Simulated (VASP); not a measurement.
A run of VASP 6.6.1:

Contents of INCAR:

```
SYSTEM = LaMg2
  PREC = Accurate
  ENCUT = 600
  EDIFF = 1E-7
  ISMEAR = 0
  SIGMA = 0.1
  LREAL = .False.
  LASPH = .True.
  NELM = 100
  ALGO = Normal
  ISIF = 3
  LWAVE = .False.
  LCHARG = .False.
  GGA = PS
  IVDW = 12
  IBRION = 2
  NSW = 100
  EDIFFG = -0.002
```

Contents of KPOINTS:

```
Automatic mesh
0
Gamma
  8 8 8
  0 0 0
```

The input POSCAR:

```
LaMg2
1.0
    0.0000000000      4.4050000000      4.4050000000
    4.4050000000      0.0000000000      4.4050000000
    4.4050000000      4.4050000000      0.0000000000
La Mg
2 4
Direct
    0.7500000000      0.7500000000      0.7500000000
    0.5000000000      0.5000000000      0.5000000000
    0.1250000000      0.1250000000      0.1250000000
    0.6250000000      0.1250000000      0.1250000000
    0.1250000000      0.1250000000      0.6250000000
    0.1250000000      0.6250000000      0.1250000000
```

Potentials or basis: VASP PAW PBE potentials, release 64 (La, Mg).

Launch:

```sh
$ cat potpaw_PBE.64/La/POTCAR potpaw_PBE.64/Mg/POTCAR > POTCAR
$ mpirun -np 1 vasp_std > vasp.out
```

Hardware: 1 thread of Intel(R) Xeon(R) Platinum 8559C (Emerald Rapids), on a shared host.

How long does it take, and how much memory?

It took 12 min on 1 thread of Intel(R) Xeon(R) Platinum 8559C (Emerald Rapids) (shared host), peak memory 0.46 GiB. Counts: scf iterations 68, k points 29, ion steps 5.
